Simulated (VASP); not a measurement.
# SrO (P6_3/mmc) in VASP: notebook

SrO is run at these levels: LDA, PBEsol, PBE; tasks: single point.

Program: VASP 6.6.1. These are calculated values, not measurements. Logs are shortened: lines on timing, memory, paths and dates and some standing lists are left out, and cuts for length are marked.

## Step 1: The cell of the first run

The structure is hexagonal, space group P6_3/mmc (No. 194). Conventional cell: a = 4.189 Å, b = 4.189 Å, c = 5.050 Å, α = 90.00°, β = 90.00°, γ = 120.00°. Within 3.2 Å of Sr (site symmetry -6m2) lie 5 O at 2.42 to 2.52 Å. Within 3.2 Å of O (site symmetry -6m2) lie 5 Sr at 2.42 to 2.52 Å.

## Step 2: Single point, LDA

File INCAR:

```
SYSTEM = SrO
PREC     = Accurate       ! precision mode
ENCUT    = 520            ! plane-wave cutoff, eV
EDIFF    = 1E-6           ! SCF threshold, eV
ISMEAR   = -1             ! smearing method
SIGMA    = 0.02           ! smearing width, eV
LREAL    = .FALSE.        ! projectors in reciprocal space
LASPH    = .TRUE.         ! aspherical terms in the spheres
NELM     = 80             ! most SCF steps
ALGO     = Normal         ! electronic algorithm
ISIF     = 2              ! what is computed and relaxed
LWAVE    = .FALSE.        ! write WAVECAR
LCHARG   = .FALSE.        ! write CHGCAR
GGA      = CA             ! functional
NBANDS   = 24             ! bands
```

File KPOINTS:

```
Automatic mesh
0
G
  6 6 4
  0 0 0
```

File POSCAR:

```
SrO
1.0
    4.1894674942      0.0000000000      0.0000000000
   -2.0947337471      3.6281852783      0.0000000000
    0.0000000000      0.0000000000      5.0497581249
Sr O
2 2
Direct
    0.3333333333      0.6666666667      0.2500000000
    0.6666666667      0.3333333333      0.7500000000
    0.6666666667      0.3333333333      0.2500000000
    0.3333333333      0.6666666667      0.7500000000
```

Potentials or basis: VASP PAW LDA potentials, release 64 (Sr_sv, O).

Run with:

```bash
$ cat potpaw_LDA.64/Sr_sv/POTCAR potpaw_LDA.64/O/POTCAR > POTCAR
$ mpirun -np 1 vasp_std > vasp.out
```

OUTCAR:

```text
SYSTEM = SrO
   PREC = Accurate
   ENCUT = 520
   EDIFF = 1E-6
   ISMEAR = -1
   LREAL = .FALSE.
   LASPH = .TRUE.
   NELM = 80
   ISIF = 2
   GGA = CA

 ion  position               nearest neighbor table
   1  0.333  0.667  0.250-   3 2.42   3 2.42   3 2.42   4 2.52   4 2.52   2 3.50   2 3.50   2 3.50
                             2 3.50   2 3.50   2 3.50
   2  0.667  0.333  0.750-   4 2.42   4 2.42   4 2.42   3 2.52   3 2.52   1 3.50   1 3.50   1 3.50
                             1 3.50   1 3.50   1 3.50
   3  0.667  0.333  0.250-   1 2.42   1 2.42   1 2.42   2 2.52   2 2.52
   4  0.333  0.667  0.750-   2 2.42   2 2.42   2 2.42   1 2.52   1 2.52

  LATTYP: Found a hexagonal cell.
 ALAT       =     4.1894674942
 C/A-ratio  =     1.2053460570

  Lattice vectors:

 A1 = (   4.1894674942,   0.0000000000,   0.0000000000)
 A2 = (  -2.0947337471,   3.6281852783,   0.0000000000)
 A3 = (   0.0000000000,   0.0000000000,   5.0497581249)

Analysis of symmetry for initial positions (statically):
=====================================================================
 Subroutine PRICEL returns:
 Original cell was already a primitive cell.

 Routine SETGRP: Setting up the symmetry group for a
 hexagonal supercell.

 Subroutine GETGRP returns: Found 24 space group operations
 (whereof 12 operations were pure point group operations)
 out of a pool of 24 trial point group operations.

The static configuration has the point symmetry D_3d.
 The point group associated with its full space group is D_6h.

Analysis of symmetry for dynamics (positions and initial velocities):
=====================================================================
 Subroutine PRICEL returns:
 Original cell was already a primitive cell.

 Routine SETGRP: Setting up the symmetry group for a
 hexagonal supercell.

 Subroutine GETGRP returns: Found 24 space group operations
 (whereof 12 operations were pure point group operations)
 out of a pool of 24 trial point group operations.

The dynamic configuration has the point symmetry D_3d.
 The point group associated with its full space group is D_6h.

 Subroutine INISYM returns: Found 24 space group operations
 (whereof 12 operations are pure point group operations),
 and found     1 'primitive' translations

----------------------------------------------------------------------------------------

                                     Primitive cell

  volume of cell :      76.7572

  direct lattice vectors                    reciprocal lattice vectors
     4.189467494  0.000000000  0.000000000     0.238693820  0.137809941  0.000000000
    -2.094733747  3.628185278  0.000000000     0.000000000  0.275619882  0.000000000
     0.000000000  0.000000000  5.049758125     0.000000000  0.000000000  0.198029287

  length of vectors
     4.189467494  4.189467494  5.049758125     0.275619882  0.275619882  0.198029287

  position of ions in fractional coordinates (direct lattice)
     0.333333333  0.666666667  0.250000000
     0.666666667  0.333333333  0.750000000
     0.666666667  0.333333333  0.250000000
     0.333333333  0.666666667  0.750000000

  ion indices of the primitive-cell ions
   primitive index   ion index
                 1           1
                 2           2
                 3           3
                 4           4

----------------------------------------------------------------------------------------

 KPOINTS: Automatic mesh

Automatic generation of k-mesh.
 Grid dimensions read from file:
 generate k-points for:    6    6    4

 Generating k-lattice:

  Cartesian coordinates                     Fractional coordinates (reciprocal lattice)
     0.039782303  0.022968324  0.000000000     0.166666667  0.000000000  0.000000000
     0.000000000  0.045936647  0.000000000     0.000000000  0.166666667  0.000000000
     0.000000000  0.000000000  0.049507322     0.000000000  0.000000000  0.250000000

  Length of vectors
     0.045936647  0.045936647  0.049507322

  Shift w.r.t. Gamma in fractional coordinates (k-lattice)
     0.000000000  0.000000000  0.000000000

 Subroutine IBZKPT returns following result:
 ===========================================

 Found     21 irreducible k-points:

 Following reciprocal coordinates:
            Coordinates               Weight
  0.000000  0.000000  0.000000      1.000000
  0.166667 -0.000000  0.000000      6.000000
  0.333333 -0.000000  0.000000      6.000000
  0.500000 -0.000000  0.000000      3.000000
  0.166667  0.166667  0.000000      6.000000
  0.333333  0.166667  0.000000     12.000000
[... 13 lines left out ...]
  0.333333  0.166667  0.500000     12.000000
  0.333333  0.333333  0.500000      2.000000
   k-points           NKPTS =     21   k-points in BZ     NKDIM =     21   number of bands    NBANDS=     24
   number of dos      NEDOS =    301   number of ions     NIONS =      4
   total plane-waves  NPLWV =  40960
   dimension x,y,z NGX =    32 NGY =   32 NGZ =   40
   dimension x,y,z NGXF=    64 NGYF=   64 NGZF=   80
   ions per type =               2   2
   NGX,Y,Z   is equivalent  to a cutoff of  12.70, 12.70, 13.17 a.u.
   NGXF,Y,Z  is equivalent  to a cutoff of  25.40, 25.40, 26.34 a.u.
 SYSTEM =  SrO
   PREC   = accura    normal or accurate (medium, high low for compatibility)
   ISTART =      0    job   : 0-new  1-cont  2-samecut
   ICHARG =      2    charge: 1-file 2-atom 10-const
   ISPIN  =      1    spin polarized calculation?
   LNONCOLLINEAR =      F non collinear calculations
   LSORBIT =      F    spin-orbit coupling
   LASPH  =      T    aspherical Exc in radial PAW
   ENCUT  =  520.0 eV  38.22 Ry    6.18 a.u.   7.79  7.79  9.39*2*pi/ulx,y,z
   NELM   =     80;   NELMIN=  2; NELMDL= -5     # of ELM steps
   EDIFF  = 0.1E-05   stopping-criterion for ELM
   LREAL  =      F    real-space projection
   EDIFFG = 0.1E-04   stopping-criterion for IOM
   NSW    =      0    number of steps for IOM
   IBRION =     -1    ionic relax: 0-MD 1-quasi-New 2-CG
   NFREE  =      0    steps in history (QN), initial steepest desc. (CG)
   ISIF   =      2    stress and relaxation
   ISYM   =      2    0-nonsym 1-usesym 2-fastsym
   POTIM  = 0.5000    time-step for ionic-motion
   TEBEG  =    0.0;   TEEND  =   0.0 temperature during run
   PSTRESS=    0.0 pullay stress
   NELECT =      32.0000    total number of electrons
   NUPDOWN=      -1.0000    fix difference up-down
   EMIN   =  10.00;   EMAX   =-10.00  energy-range for DOS
   EFERMI =   0.00;   METHOD = LEGACY
   ISMEAR =    -1;   SIGMA  =   0.02  broadening in eV -4-tet -1-fermi 0-gaus
   EFERMI_NEDOS =   21; number of points for ismear=-14 and -15
   IALGO  =     38    algorithm
   IMIX   =      4    mixing-type and parameters
     AMIX     =   0.40;   BMIX     =  1.00
     AMIX_MAG =   1.60;   BMIX_MAG =  1.00
  volume/ion in A,a.u.               =      19.19       129.50
  Fermi-wavevector in a.u.,A,eV,Ry     =   1.222978  2.311093 20.349886  1.495674
  Thomas-Fermi vector in A             =   2.358105
   LORBIT       =      0    0 simple, 1 ext, 2 COOP (PROOUT), +10 PAW based schemes
   GGA     = CA    functional components
   LHFCALC =     F    Hartree Fock is set to
   AEXX    =    0.0000 exact exchange contribution
   IVDW    =     0    specifies the selected vdW correction
   LEPSILON=     F    determine dielectric tensor
   LRPA    =     F    only Hartree local field effects (RPA)
 non-spin polarized calculation
  energy-cutoff  :      520.00
  volume of cell :       76.76
 maximum number of plane-waves:      2082
 NGX is ok and might be reduce to    32

 number of electron      32.0000004 magnetization

 Free energy of the ion-electron system (eV)
  ---------------------------------------------------
  ext. energy  EPLUGINS =         0.00000000
  ---------------------------------------------------
  free energy    TOTEN  =       -26.39671949 eV

  energy without entropy =      -26.39671949  energy(sigma->0) =      -26.39671949

 E-fermi :   1.1362     XC(G=0):  -9.7261

 val. band max:        0.6770163346   @ k =   0.0000   0.0000   0.0000
 cond. band min:       3.3006082427   @ k =   0.0000   0.0000   0.0000
 fundamental gap:      2.6235919082
 Fermi energy:         1.1361710920

 k-point     1 :       0.0000    0.0000    0.0000
  band No.  band energies     occupation
      1     -31.2329      2.00000
      2     -31.0080      2.00000
      3     -14.1269      2.00000
      4     -14.0944      2.00000
      5     -14.0218      2.00000
      6     -13.5107      2.00000
[... 16 lines left out ...]
     23       9.5322      0.00000
     24       9.7519      0.00000

 k-point     2 :       0.1667   -0.0000    0.0000
  band No.  band energies     occupation
      1     -31.2135      2.00000
      2     -31.0149      2.00000
      3     -14.6445      2.00000
      4     -14.5326      2.00000
      5     -13.9537      2.00000
      6     -13.5586      2.00000
[... 16 lines left out ...]
     23       9.3656      0.00000
     24       9.4222      0.00000

 k-point     3 :       0.3333   -0.0000    0.0000
  band No.  band energies     occupation
      1     -31.1667      2.00000
      2     -31.0366      2.00000
      3     -15.1599      2.00000
      4     -15.0407      2.00000
      5     -13.7787      2.00000
      6     -13.6450      2.00000
[... 16 lines left out ...]
     23       9.1723      0.00000
     24       9.8276      0.00000

 k-point     4 :       0.5000   -0.0000    0.0000
  band No.  band energies     occupation
      1     -31.1327      2.00000
      2     -31.0580      2.00000
      3     -15.3485      2.00000
      4     -15.2322      2.00000
      5     -13.6848      2.00000
      6     -13.6389      2.00000
[... 16 lines left out ...]
     23       9.6521      0.00000
     24       9.7391      0.00000

 k-point     5 :       0.1667    0.1667    0.0000
  band No.  band energies     occupation
      1     -31.1799      2.00000
      2     -31.0296      2.00000
      3     -15.0378      2.00000
      4     -14.9368      2.00000
      5     -13.8301      2.00000
      6     -13.6544      2.00000
[... 16 lines left out ...]
     23       9.3930      0.00000
     24       9.8160      0.00000

 k-point     6 :       0.3333    0.1667    0.0000
  band No.  band energies     occupation
      1     -31.1329      2.00000
      2     -31.0578      2.00000
      3     -15.3133      2.00000
      4     -15.2345      2.00000
      5     -13.7650      2.00000
      6     -13.6403      2.00000
[... 16 lines left out ...]
     23       9.4501      0.00000
     24       9.8287      0.00000
[... 298 lines left out ...]
 k-point    18 :       0.5000   -0.0000    0.5000
  band No.  band energies     occupation
      1     -31.0928      2.00000
      2     -31.0928      2.00000
      3     -15.7336      2.00000
      4     -15.7336      2.00000
      5     -13.4200      2.00000
      6     -13.4200      2.00000
[... 16 lines left out ...]
     23       9.9582      0.00000
     24       9.9582      0.00000

 k-point    19 :       0.1667    0.1667    0.5000
  band No.  band energies     occupation
      1     -31.1029      2.00000
      2     -31.1029      2.00000
      3     -15.4876      2.00000
      4     -15.4876      2.00000
      5     -13.4099      2.00000
      6     -13.4099      2.00000
[... 16 lines left out ...]
     23       9.3361      0.00000
     24       9.3361      0.00000

 k-point    20 :       0.3333    0.1667    0.5000
  band No.  band energies     occupation
      1     -31.0928      2.00000
      2     -31.0928      2.00000
      3     -15.7226      2.00000
      4     -15.7226      2.00000
      5     -13.4811      2.00000
      6     -13.4811      2.00000
[... 16 lines left out ...]
     23      10.1595      0.00000
     24      10.1595      0.00000

 k-point    21 :       0.3333    0.3333    0.5000
  band No.  band energies     occupation
      1     -31.0894      2.00000
      2     -31.0894      2.00000
      3     -15.7837      2.00000
      4     -15.7837      2.00000
      5     -13.5481      2.00000
      6     -13.5481      2.00000
[... 16 lines left out ...]
     23      10.3184      0.00000
     24      10.3184      0.00000

------------------------ aborting loop because EDIFF is reached ----------------------------------------

  FORCE on cell =-STRESS in cart. coord.  units (eV):
  Direction    XX          YY          ZZ          XY          YZ          ZX
  --------------------------------------------------------------------------------------
  -------------------------------------------------------------------------------------
  Total        0.3130913      0.3130913      0.3351984      0.0000000      0.0000000      0.0000000
  in kB        6.5352572      6.5352572      6.9967070      0.0000000      0.0000000      0.0000000
  external PRESSURE =       6.6890738 kB  Pullay stress =       0.0000000 kB

 VOLUME and BASIS-vectors are now :
 -----------------------------------------------------------------------------
  energy-cutoff  :      520.00
  volume of cell :       76.76
      direct lattice vectors                 reciprocal lattice vectors
     4.189467494  0.000000000  0.000000000     0.238693820  0.137809941  0.000000000
    -2.094733747  3.628185278  0.000000000     0.000000000  0.275619882  0.000000000
     0.000000000  0.000000000  5.049758125     0.000000000  0.000000000  0.198029287

 POSITION                                       TOTAL-FORCE (eV/Angst)
 -----------------------------------------------------------------------------------
     -0.00000      2.41879      1.26244        -0.000000     -0.000000      0.000000
      2.09473      1.20940      3.78732         0.000000     -0.000000      0.000000
      2.09473      1.20940      1.26244        -0.000000      0.000000      0.000000
     -0.00000      2.41879      3.78732         0.000000      0.000000      0.000000
 -----------------------------------------------------------------------------------
    total drift:                                0.000000     -0.000000      0.000000

  FREE ENERGIE OF THE ION-ELECTRON SYSTEM (eV)
  ---------------------------------------------------
  free  energy   TOTEN  =       -26.3967194940 eV

  energy  without entropy=      -26.3967194940  energy(sigma->0) =      -26.39671949
```

Wall time 15 s (1 thread of Intel Xeon 6975P-C (Granite Rapids), shared host); peak memory 0.17 GiB.

Results:

* Free energy: -26.3967 eV
* Pressure: 0.7 GPa
* Band gap on the k mesh: 2.62 eV

## Step 3: Single point, PBEsol

This run uses another cell than the first one, of 19.85 Å³/atom.

File INCAR:

```
SYSTEM = SrO
  ALGO = Normal
  EDIFF = 1E-7
  ENCUT = 520
  GGA = PS
  ISIF = 2
  ISMEAR = -1
  LASPH = .TRUE.
  LCHARG = .FALSE.
  LREAL = .FALSE.
  LWAVE = .FALSE.
  NBANDS = 24
  NELM = 60
  PREC = Accurate
  SIGMA = 0.02
```

File KPOINTS:

```
k-points
0
G
  6 6 4
  0 0 0
```

File POSCAR:

```
SrO
1.0
    4.2356136686      0.0000000000      0.0000000000
   -2.1178068343      3.6681490376      0.0000000000
    0.0000000000      0.0000000000      5.1095847189
Sr O
2 2
Direct
    0.3333333333      0.6666666667      0.2500000000
    0.6666666667      0.3333333333      0.7500000000
    0.6666666667      0.3333333333      0.2500000000
    0.3333333333      0.6666666667      0.7500000000
```

Potentials or basis: VASP PAW PBE potentials, release 64 (Sr_sv, O).

Run with:

```bash
$ cat potpaw_PBE.64/Sr_sv/POTCAR potpaw_PBE.64/O/POTCAR > POTCAR
$ mpirun -np 1 vasp_std > vasp.out
```

It took 19 s on 1 thread of Intel Xeon 6975P-C (Granite Rapids), shared host; peak memory 0.2 GiB.

It converged, with:

```
Free energy            : -24.9807 eV
Pressure               : 0.5 GPa
Band gap on the k mesh : 2.59 eV
```

Levels at points of the mesh, in eV from the valence-band top:
| k point | band 13 | band 14 | band 15 | band 16 | band 17 | band 18 | band 19 | band 20 |
| --- | --- | --- | --- | --- | --- | --- | --- | --- |
| (0.00, 0.00, 0.00) | -0.92 | -0.92 | -0.29 | 0.00 | 2.59 | 6.11 | 6.11 | 7.22 |
| (0.50, 0.00, 0.00) | -0.35 | -0.35 | -0.34 | -0.28 | 4.25 | 4.78 | 5.02 | 7.25 |
| (0.00, 0.00, 0.50) | -1.14 | -1.14 | -1.14 | -1.14 | 4.31 | 4.31 | 7.95 | 7.95 |
| (0.50, 0.00, 0.50) | -0.94 | -0.94 | -0.44 | -0.44 | 4.89 | 4.89 | 7.44 | 7.44 |

Caveat: the PAW data sets were made with another functional, which shifts forces and pressure a little.

## Step 4: Single point, PBE

This run uses another cell than the first one, of 20.66 Å³/atom.

File INCAR:

```
ALGO = Normal ; EDIFF = 1E-7
ENCUT = 520 ; GGA = PE
ISIF = 2 ; ISMEAR = -1
LASPH = T ; LCHARG = F
LREAL = F ; LWAVE = F
NBANDS = 24 ; NELM = 100
PREC = Accurate ; SIGMA = 0.02
```

File KPOINTS:

```
k-points
0
Gamma
  6 6 4
```

File POSCAR:

```
SrO
1.0
    4.2901822641      0.0000000000      0.0000000000
   -2.1450911321      3.7154068276      0.0000000000
    0.0000000000      0.0000000000      5.1846476666
Sr O
2 2
Direct
    0.3333333333      0.6666666667      0.2500000000
    0.6666666667      0.3333333333      0.7500000000
    0.6666666667      0.3333333333      0.2500000000
    0.3333333333      0.6666666667      0.7500000000
```

Run with:

```bash
$ cat potpaw_PBE.64/Sr_sv/POTCAR potpaw_PBE.64/O/POTCAR > POTCAR
$ mpirun -np 1 vasp_std > vasp.out
```

Run time: 20 s. Hardware: 1 thread of Intel Xeon 6975P-C (Granite Rapids), shared host; peak memory 0.2 GiB.

The run converged. Its results:

```yaml
Free_energy: -23.9050 eV
Pressure: 0.4 GPa
Band_gap_on_the_k_mesh: 2.59 eV
```

Levels at points of the mesh, in eV from the valence-band top:
```
           k point  band 14  band 15  band 16  band 17  band 18  band 19
(0.00, 0.00, 0.00)    -0.88    -0.36     0.00     2.59     6.09     6.09
(0.50, 0.00, 0.00)    -0.37    -0.34    -0.26     4.28     4.81     5.04
(0.00, 0.00, 0.50)    -1.06    -1.06    -1.06     4.29     4.29     7.78
(0.50, 0.00, 0.50)    -0.87    -0.43    -0.43     4.90     4.90     7.32
```

## Step 5: Summary

| level | potentials or basis | cell | gap on the mesh (eV) | pressure (GPa) |
| --- | --- | --- | --- | --- |
| LDA | VASP PAW LDA potentials, release 64 (Sr_sv, O) | a = 4.189, b = 4.189, c = 5.050 Å, angles 90.0, 90.0, 120.0°, 4 atoms | 2.62 | 0.7 |
| PBEsol | VASP PAW PBE potentials, release 64 (Sr_sv, O) | a = 4.236, b = 4.236, c = 5.110 Å, angles 90.0, 90.0, 120.0°, 4 atoms | 2.59 | 0.5 |
| PBE | VASP PAW PBE potentials, release 64 (Sr_sv, O) | a = 4.290, b = 4.290, c = 5.185 Å, angles 90.0, 90.0, 120.0°, 4 atoms | 2.59 | 0.4 |

Alike in all rows: task single point; no spin polarisation; k mesh 6 × 6 × 4; cutoff (eV) 520; smearing fermi-dirac 0.02 eV.

Caveats: the PAW data sets were made with another functional, which shifts forces and pressure a little (at least some runs).

Total energies depend on the potentials used, so only differences within one code and one set of settings carry meaning.
